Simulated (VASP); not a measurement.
# Ti in VASP: settings compared

Ti is run at these levels: PBEsol, PBE; tasks: relaxation of the atoms, single point.

Everything below comes from runs of VASP 6.6.1. Logs are shortened: lines on timing, memory, paths and dates and some standing lists are left out, and cuts for length are marked.

### 1 The cell of the first run

It takes space group P2/m (No. 10, monoclinic). Conventional cell: a = 4.548 Å, b = 2.826 Å, c = 4.567 Å, α = 90.00°, β = 119.57°, γ = 90.00°. Ti (site symmetry m) has 11 Ti at 2.63 to 3.00 Å within 3.5 Å. Within 3.7 Å of Ti (site symmetry 2/m) lie 14 Ti at 2.83 to 3.00 Å.

### 2 Relaxation of the atoms, PBEsol

File INCAR:

```
SYSTEM = Ti
PREC     = Accurate       ! precision mode
ENCUT    = 450            ! plane-wave cutoff, eV
EDIFF    = 1E-7           ! SCF threshold, eV
ISMEAR   = -1             ! smearing method
SIGMA    = 0.05           ! smearing width, eV
LREAL    = .False.        ! projectors in reciprocal space
LASPH    = .True.         ! aspherical terms in the spheres
NELM     = 300            ! most SCF steps
ALGO     = All            ! electronic algorithm
ISIF     = 2              ! what is computed and relaxed
LWAVE    = .False.        ! write WAVECAR
LCHARG   = .False.        ! write CHGCAR
GGA      = PS             ! functional
IBRION   = 2              ! ionic algorithm
NSW      = 60             ! ionic steps
EDIFFG   = -0.01          ! ionic threshold
GGA_COMPAT= .False.      
NELMIN   = 4            
ISEARCH  = 1            
KPAR     = 4
```

File KPOINTS:

```
regular mesh
0
Gamma
  6 6 8
  0 0 0
```

File POSCAR:

```
Ti
1.0
    4.5673748306     -0.0228368742      0.0000000000
   -2.3034647285      3.9668810690      0.0000000000
    0.0000000000      0.0000000000      2.8262442700
Ti
3
Direct
    0.6666666667      0.3333333333      0.5000000000
    0.3333333333      0.6666666667      0.5000000000
    0.0000000000      0.0000000000      0.0000000000
```

Potentials or basis: VASP PAW PBE potentials, release 64 (Ti_sv).

Started as:

```sh
cat potpaw_PBE.64/Ti_sv/POTCAR > POTCAR
mpirun -np 4 vasp_std > vasp.out
```

OUTCAR:

```text
SYSTEM = Ti
   PREC = Accurate
   ENCUT = 450
   EDIFF = 1E-7
   ISMEAR = -1
   LREAL = .False.
   LASPH = .True.
   NELM = 300
   ISIF = 2
   GGA = PS
   IBRION = 2
   NSW = 60
   EDIFFG = -0.01
   NELMIN = 4

 ion  position               nearest neighbor table
   1  0.667  0.333  0.500-   2 2.63   2 2.64   2 2.65
   2  0.333  0.667  0.500-   1 2.63   1 2.64   1 2.65
   3  0.000  0.000  0.000-

  LATTYP: Found a simple monoclinic cell.
 ALAT       =     4.5476118525
 B/A-ratio  =     0.6214787809
 C/A-ratio  =     1.0043583469
 COS(beta)  =    -0.4934813924

  Lattice vectors:

 A1 = (   2.2639101021,   3.9440441948,   0.0000000000)
 A2 = (   0.0000000000,   0.0000000000,  -2.8262442700)
 A3 = (  -4.5673748306,   0.0228368742,   0.0000000000)

Analysis of symmetry for initial positions (statically):
=====================================================================
 Subroutine PRICEL returns:
 Original cell was already a primitive cell.

 Routine SETGRP: Setting up the symmetry group for a
 simple monoclinic supercell.

 Subroutine GETGRP returns: Found  4 space group operations
 (whereof  4 operations were pure point group operations)
 out of a pool of  4 trial point group operations.

The static configuration has the point symmetry C_2h.

Analysis of symmetry for dynamics (positions and initial velocities):
=====================================================================
 Subroutine PRICEL returns:
 Original cell was already a primitive cell.

 Routine SETGRP: Setting up the symmetry group for a
 simple monoclinic supercell.

 Subroutine GETGRP returns: Found  4 space group operations
 (whereof  4 operations were pure point group operations)
 out of a pool of  4 trial point group operations.

The dynamic configuration has the point symmetry C_2h.

 Subroutine INISYM returns: Found  4 space group operations
 (whereof  4 operations are pure point group operations),
 and found     1 'primitive' translations

----------------------------------------------------------------------------------------

                                     Primitive cell

  volume of cell :      51.0579

  direct lattice vectors                    reciprocal lattice vectors
     4.567374831 -0.022836874  0.000000000     0.219581677  0.127505372  0.000000000
    -2.303464728  3.966881069  0.000000000     0.001264106  0.252821248  0.000000000
     0.000000000  0.000000000  2.826244270     0.000000000  0.000000000  0.353826458

  length of vectors
     4.567431922  4.587166355  2.826244270     0.253916783  0.252824409  0.353826458

  position of ions in fractional coordinates (direct lattice)
     0.666666667  0.333333333  0.500000000
     0.333333333  0.666666667  0.500000000
     0.000000000  0.000000000  0.000000000

  ion indices of the primitive-cell ions
   primitive index   ion index
                 1           1
                 2           2
                 3           3

----------------------------------------------------------------------------------------

 KPOINTS: regular mesh

Automatic generation of k-mesh.
 Grid dimensions read from file:
 generate k-points for:    6    6    8

 Generating k-lattice:

  Cartesian coordinates                     Fractional coordinates (reciprocal lattice)
     0.036596946  0.021250895  0.000000000     0.166666667 -0.000000000  0.000000000
     0.000210684  0.042136875  0.000000000    -0.000000000  0.166666667  0.000000000
     0.000000000  0.000000000  0.044228307     0.000000000  0.000000000  0.125000000

  Length of vectors
     0.042319464  0.042137401  0.044228307

  Shift w.r.t. Gamma in fractional coordinates (k-lattice)
     0.000000000  0.000000000  0.000000000

 Subroutine IBZKPT returns following result:
 ===========================================

 Found    100 irreducible k-points:

 Following reciprocal coordinates:
            Coordinates               Weight
  0.000000  0.000000  0.000000      1.000000
  0.166667  0.000000  0.000000      2.000000
  0.333333  0.000000  0.000000      2.000000
  0.500000  0.000000  0.000000      1.000000
  0.000000  0.166667  0.000000      2.000000
  0.166667  0.166667  0.000000      2.000000
[... 16 lines left out ...]
  0.333333  0.000000  0.125000      4.000000
  0.500000  0.000000  0.125000      2.000000
 [... further k-points ...]
   k-points           NKPTS =    100   k-points in BZ     NKDIM =    100   number of bands    NBANDS=     22
   number of dos      NEDOS =    301   number of ions     NIONS =      3
   total plane-waves  NPLWV =  20480
   dimension x,y,z NGX =    32 NGY =   32 NGZ =   20
   dimension x,y,z NGXF=    64 NGYF=   64 NGZF=   40
   ions per type =               3
   NGX,Y,Z   is equivalent  to a cutoff of  11.65, 11.60, 11.76 a.u.
   NGXF,Y,Z  is equivalent  to a cutoff of  23.29, 23.19, 23.53 a.u.
 SYSTEM =  Ti
   PREC   = accura    normal or accurate (medium, high low for compatibility)
   ISTART =      0    job   : 0-new  1-cont  2-samecut
   ICHARG =      2    charge: 1-file 2-atom 10-const
   ISPIN  =      1    spin polarized calculation?
   LNONCOLLINEAR =      F non collinear calculations
   LSORBIT =      F    spin-orbit coupling
   LASPH  =      T    aspherical Exc in radial PAW
   ENCUT  =  450.0 eV  33.07 Ry    5.75 a.u.   7.90  7.93  4.89*2*pi/ulx,y,z
   NELM   =    300;   NELMIN=  4; NELMDL= -5     # of ELM steps
   EDIFF  = 0.1E-06   stopping-criterion for ELM
   LREAL  =      F    real-space projection
   EDIFFG = -.1E-01   stopping-criterion for IOM
   NSW    =     60    number of steps for IOM
   IBRION =      2    ionic relax: 0-MD 1-quasi-New 2-CG
   NFREE  =      1    steps in history (QN), initial steepest desc. (CG)
   ISIF   =      2    stress and relaxation
   ISYM   =      2    0-nonsym 1-usesym 2-fastsym
   POTIM  = 0.5000    time-step for ionic-motion
   TEBEG  =    0.0;   TEEND  =   0.0 temperature during run
   PSTRESS=    0.0 pullay stress
   NELECT =      36.0000    total number of electrons
   NUPDOWN=      -1.0000    fix difference up-down
   EMIN   =  10.00;   EMAX   =-10.00  energy-range for DOS
   EFERMI =   0.00;   METHOD = LEGACY
   ISMEAR =    -1;   SIGMA  =   0.05  broadening in eV -4-tet -1-fermi 0-gaus
   EFERMI_NEDOS =   21; number of points for ismear=-14 and -15
   IALGO  =     58    algorithm
   IMIX   =      4    mixing-type and parameters
     AMIX     =   0.40;   BMIX     =  1.00
     AMIX_MAG =   1.60;   BMIX_MAG =  1.00
  volume/ion in A,a.u.               =      17.02       114.85
  Fermi-wavevector in a.u.,A,eV,Ry     =   1.457096  2.753512 28.886908  2.123128
  Thomas-Fermi vector in A             =   2.573937
   LORBIT       =      0    0 simple, 1 ext, 2 COOP (PROOUT), +10 PAW based schemes
   GGA     = PS    functional components
   LHFCALC =     F    Hartree Fock is set to
   AEXX    =    0.0000 exact exchange contribution
   IVDW    =     0    specifies the selected vdW correction
   LEPSILON=     F    determine dielectric tensor
   LRPA    =     F    only Hartree local field effects (RPA)
 conjugate gradient relaxation of ions
 non-spin polarized calculation
  energy-cutoff  :      450.00
  volume of cell :       51.06
 maximum number of plane-waves:      1128
   NGX = 15   NGY = 15   NGZ =  9

 number of electron      35.9999989 magnetization

 Free energy of the ion-electron system (eV)
  ---------------------------------------------------
  ext. energy  EPLUGINS =         0.00000000
  ---------------------------------------------------
  free energy    TOTEN  =       -25.03524627 eV

  energy without entropy =      -25.00948543  energy(sigma->0) =      -25.02236585

 E-fermi :   8.3072     XC(G=0): -11.7331

 val. band max:        8.3050575766   @ k =  -0.3333   0.3333   0.1250
 cond. band min:       8.3512099674   @ k =   0.5000   0.5000   0.2500
 fundamental gap:      0.0461523908
 Fermi energy:         8.3072288693

 k-point     1 :       0.0000    0.0000    0.0000
  band No.  band energies     occupation
      1     -48.3326      2.00000
      2     -48.0775      2.00000
      3     -47.9079      2.00000
      4     -24.7517      2.00000
      5     -24.7489      2.00000
      6     -24.6579      2.00000
[... 14 lines left out ...]
     21       9.5426      0.00000
     22       9.6650      0.00000

 k-point     2 :       0.1667    0.0000    0.0000
  band No.  band energies     occupation
      1     -48.3285      2.00000
      2     -48.0705      2.00000
      3     -47.9191      2.00000
      4     -24.8175      2.00000
      5     -24.7997      2.00000
      6     -24.5759      2.00000
[... 14 lines left out ...]
     21       9.4357      0.00000
     22       9.7622      0.00000

 k-point     3 :       0.3333    0.0000    0.0000
  band No.  band energies     occupation
      1     -48.3211      2.00000
      2     -48.0494      2.00000
      3     -47.9486      2.00000
      4     -24.8918      2.00000
      5     -24.7815      2.00000
      6     -24.4999      2.00000
[... 14 lines left out ...]
     21       9.0211      0.00000
     22       9.4501      0.00000

 k-point     4 :       0.5000    0.0000    0.0000
  band No.  band energies     occupation
      1     -48.3176      2.00000
      2     -48.0298      2.00000
      3     -47.9722      2.00000
      4     -24.9197      2.00000
      5     -24.7238      2.00000
      6     -24.5322      2.00000
[... 14 lines left out ...]
     21       9.3460      0.00000
     22       9.3847      0.00000

 k-point     5 :       0.0000    0.1667    0.0000
  band No.  band energies     occupation
      1     -48.3287      2.00000
      2     -48.0707      2.00000
      3     -47.9189      2.00000
      4     -24.8205      2.00000
      5     -24.7937      2.00000
      6     -24.5803      2.00000
[... 14 lines left out ...]
     21       9.3813      0.00000
     22       9.7393      0.00000

 k-point     6 :       0.1667    0.1667    0.0000
  band No.  band energies     occupation
      1     -48.3229      2.00000
      2     -48.0561      2.00000
      3     -47.9399      2.00000
      4     -24.8405      2.00000
      5     -24.8322      2.00000
      6     -24.5439      2.00000
[... 14 lines left out ...]
     21       9.0483      0.00000
     22       9.6489      0.00000

 k-point     7 :       0.3333    0.1667    0.0000
  band No.  band energies     occupation
      1     -48.3178      2.00000
      2     -48.0294      2.00000
      3     -47.9723      2.00000
      4     -24.8711      2.00000
      5     -24.7702      2.00000
      6     -24.6007      2.00000
[... 324 lines left out ...]
      6     -24.5099      2.00000
[... 14 lines left out ...]
     21       9.3396      0.00000
     22       9.5103      0.00000

 k-point    21 :       0.0000    0.0000    0.1250
  band No.  band energies     occupation
      1     -48.3222      2.00000
      2     -48.0711      2.00000
      3     -47.8999      2.00000
      4     -24.7368      2.00000
      5     -24.7343      2.00000
      6     -24.6486      2.00000
[... 14 lines left out ...]
     21       9.4608      0.00000
     22       9.5613      0.00000

 k-point    22 :       0.1667    0.0000    0.1250
  band No.  band energies     occupation
      1     -48.3187      2.00000
      2     -48.0635      2.00000
      3     -47.9112      2.00000
      4     -24.7981      2.00000
      5     -24.7835      2.00000
      6     -24.5732      2.00000
[... 14 lines left out ...]
     21       9.4134      0.00000
     22       9.6691      0.00000

 k-point    23 :       0.3333    0.0000    0.1250
  band No.  band energies     occupation
      1     -48.3122      2.00000
      2     -48.0415      2.00000
      3     -47.9405      2.00000
      4     -24.8682      2.00000
      5     -24.7714      2.00000
      6     -24.5059      2.00000
[... 14 lines left out ...]
     21       8.9853      0.00000
     22       9.4058      0.00000

 k-point    24 :       0.5000    0.0000    0.1250
  band No.  band energies     occupation
      1     -48.3092      2.00000
      2     -48.0213      2.00000
      3     -47.9641      2.00000
      4     -24.8946      2.00000
      5     -24.7222      2.00000
      6     -24.5522      2.00000
[... 14 lines left out ...]
     21       8.8854      0.00002
     22       9.4354      0.00000

 [... further k-points ...]

------------------------ aborting loop because EDIFF is reached ----------------------------------------

  FORCE on cell =-STRESS in cart. coord.  units (eV):
  Direction    XX          YY          ZZ          XY          YZ          ZX
  --------------------------------------------------------------------------------------
  -------------------------------------------------------------------------------------
  Total       -1.3003133     -1.3066715     -1.2958914      0.1668080      0.0000000      0.0000000
  in kB      -40.8033477    -41.0028660    -40.6645899      5.2343725      0.0000000      0.0000000
  external PRESSURE =     -40.8236012 kB  Pullay stress =       0.0000000 kB

 VOLUME and BASIS-vectors are now :
 -----------------------------------------------------------------------------
  energy-cutoff  :      450.00
  volume of cell :       51.06
      direct lattice vectors                 reciprocal lattice vectors
     4.567374831 -0.022836874  0.000000000     0.219581677  0.127505372  0.000000000
    -2.303464728  3.966881069  0.000000000     0.001264106  0.252821248  0.000000000
     0.000000000  0.000000000  2.826244270     0.000000000  0.000000000  0.353826458

 POSITION                                       TOTAL-FORCE (eV/Angst)
 -----------------------------------------------------------------------------------
      2.27709      1.30707      1.41312         0.005257      0.000843      0.000000
     -0.01318      2.63698      1.41312        -0.005257     -0.000843     -0.000000
      0.00000      0.00000      0.00000        -0.000000     -0.000000      0.000000
 -----------------------------------------------------------------------------------
    total drift:                               -0.000000      0.000000      0.000000

  FREE ENERGIE OF THE ION-ELECTRON SYSTEM (eV)
  ---------------------------------------------------
  free  energy   TOTEN  =       -25.0352462705 eV

  energy  without entropy=      -25.0094838709  energy(sigma->0) =      -25.02236507

 reached required accuracy - stopping structural energy minimisation
```

Wall time 3.1 min (4 MPI ranks of AMD EPYC 7R43 (Zen 3), shared host); peak memory 0.24 GiB.

Results:

```
Free energy                  : -25.0352 eV
Pressure after relaxing      : -4.1 GPa
Largest force after relaxing : 0.005 eV/Å
Band gap on the k mesh       : zero (bands 18 and 19 overlap by 0.17 eV)
```

Forces in eV/Å, atoms in the order of the input:
```
Ti   0.005  0.001  0.000
Ti  -0.005 -0.001  0.000
Ti   0.000  0.000  0.000
```

Stress tensor (GPa, compression positive):
```
-4.08  0.52  0.00
 0.52 -4.10  0.00
 0.00  0.00 -4.07
```

Final structure:
```cif
data_structure
_symmetry_space_group_name_H-M 'P 1'
_symmetry_Int_Tables_number 1
_cell_length_a 4.5674
_cell_length_b 4.5872
_cell_length_c 2.8262
_cell_angle_alpha 90.000
_cell_angle_beta 90.000
_cell_angle_gamma 120.429
_cell_volume 51.06
loop_
_atom_site_label
_atom_site_type_symbol
_atom_site_fract_x
_atom_site_fract_y
_atom_site_fract_z
_atom_site_occupancy
Ti1 Ti 0.66667 0.33333 0.50000 1
Ti2 Ti 0.33333 0.66667 0.50000 1
Ti3 Ti 0.00000 0.00000 0.00000 1
```

Caveat: the relaxation stopped at its first step, so nothing moved; the PAW data sets were made with another functional, which shifts forces and pressure a little.

### 3 Single point, PBEsol

This run uses another cell than the first one, of 16.20 Å³/atom.

File INCAR:

```
SYSTEM = Ti
ALGO = All
EDIFF = 1E-6
ENCUT = 550
GGA = PS
GGA_COMPAT = .FALSE.
ISEARCH = 1
ISIF = 2
ISMEAR = -1
KPAR = 4
LASPH = .TRUE.
LCHARG = .TRUE.
LREAL = .FALSE.
LVHAR = .TRUE.
LWAVE = .FALSE.
NBANDS = 25
NELM = 300
PREC = Accurate
SIGMA = 0.05
```

File KPOINTS:

```
k-points
0
G
  7 7 9
  0 0 0
```

File POSCAR:

```
Ti
1.0
    4.4900197209      0.0000000000      0.0000000000
   -2.2450098605      3.8884711418      0.0000000000
    0.0000000000      0.0000000000      2.7841516483
Ti
3
Direct
    0.6666666667      0.3333333333      0.5000000000
    0.3333333333      0.6666666667      0.5000000000
    0.0000000000      0.0000000000      0.0000000000
```

Potentials or basis: VASP PAW PBE potentials, release 64 (Ti_sv).

Started as:

```sh
cat potpaw_PBE.64/Ti_sv/POTCAR > POTCAR
mpirun -np 4 vasp_std > vasp.out
```

It took 70 s on 4 MPI ranks of AMD EPYC 7R43 (Zen 3), shared host; peak memory 0.2 GiB.

Results (log left out):

- Free energy: -25.0670 eV
- Pressure: 1.8 GPa
- Band gap on the k mesh: zero (bands 18 and 19 overlap by 0.31 eV)

Levels at points of the mesh, in eV from the Fermi level:
```
           k point  band 14  band 15  band 16  band 17  band 18  band 19  band 20  band 21  band 22  band 23
(0.00, 0.00, 0.00)    -2.10    -0.71    -0.71    -0.61    -0.61    -0.01     0.72     1.36     1.36     1.91
```

Caveat: the PAW data sets were made with another functional, which shifts forces and pressure a little.

### 4 Single point, PBE

File INCAR:

```
PREC = Accurate
ENCUT = 550
EDIFF = 1E-6
ISMEAR = 0
SIGMA = 0.020999999999999998
LREAL = F
LASPH = T
NELM = 300
ALGO = All
ISIF = 2
LWAVE = F
LCHARG = F
GGA = PE
NBANDS = 25
GGA_COMPAT = F
ISEARCH = 1
KPAR = 4
```

File KPOINTS:

```
regular mesh
0
Gamma
  7 7 9
```

File POSCAR:

```
Ti
1.0
    4.5673748306      0.0000000000      0.0000000000
   -2.2836874153      3.9554626319      0.0000000000
    0.0000000000      0.0000000000      2.8262442700
Ti
3
Direct
    0.6666666667      0.3333333333      0.5000000000
    0.3333333333      0.6666666667      0.5000000000
    0.0000000000      0.0000000000      0.0000000000
```

Started as:

```sh
cat potpaw_PBE.64/Ti_sv/POTCAR > POTCAR
mpirun -np 4 vasp_std > vasp.out
```

Wall time 77 s (4 MPI ranks of AMD EPYC 7R43 (Zen 3), shared host); peak memory 0.2 GiB.

Results (log left out):

```
Free energy            : -23.5240 eV
Pressure               : 0.6 GPa
Band gap on the k mesh : zero (bands 18 and 19 overlap by 0.27 eV)
```

Stress tensor (GPa, compression positive):
```
0.65 0.00 0.00
0.00 0.65 0.00
0.00 0.00 0.38
```

Levels at points of the mesh, in eV from the Fermi level:
| k point | band 16 | band 17 | band 18 | band 19 | band 20 | band 21 |
| --- | --- | --- | --- | --- | --- | --- |
| (0.00, 0.00, 0.00) | -0.70 | -0.61 | -0.61 | -0.02 | 0.69 | 1.30 |

### 5 Summary

| task | level | cell | k mesh | cutoff (eV) | smearing | gap on the mesh (eV) | pressure (GPa) |
| --- | --- | --- | --- | --- | --- | --- | --- |
| relaxation of the atoms | PBEsol | atoms relaxed from a = 4.567, b = 4.587, c = 2.826 Å, angles 90.0, 90.0, 120.4°, 3 atoms | 6 × 6 × 8 | 450 | fermi-dirac 0.05 eV | none | -4.1 |
| single point | PBEsol | a = 4.490, b = 4.490, c = 2.784 Å, angles 90.0, 90.0, 120.0°, 3 atoms | 7 × 7 × 9 | 550 | fermi-dirac 0.05 eV | none | 1.8 |
| single point | PBE | a = 4.567, b = 4.567, c = 2.826 Å, angles 90.0, 90.0, 120.0°, 3 atoms | 7 × 7 × 9 | 550 | gaussian 0.021 eV | none | 0.6 |

Alike in all rows: potentials or basis VASP PAW PBE potentials, release 64 (Ti_sv); no spin polarisation.

Caveats: the PAW data sets were made with another functional, which shifts forces and pressure a little (at least some runs); the relaxation stopped at its first step, so nothing moved (at least some runs).

Total energies depend on the potentials used, so only differences within one code and one set of settings carry meaning.

The gap in the log of VASP goes by the Fermi energy; the results here count the filled bands.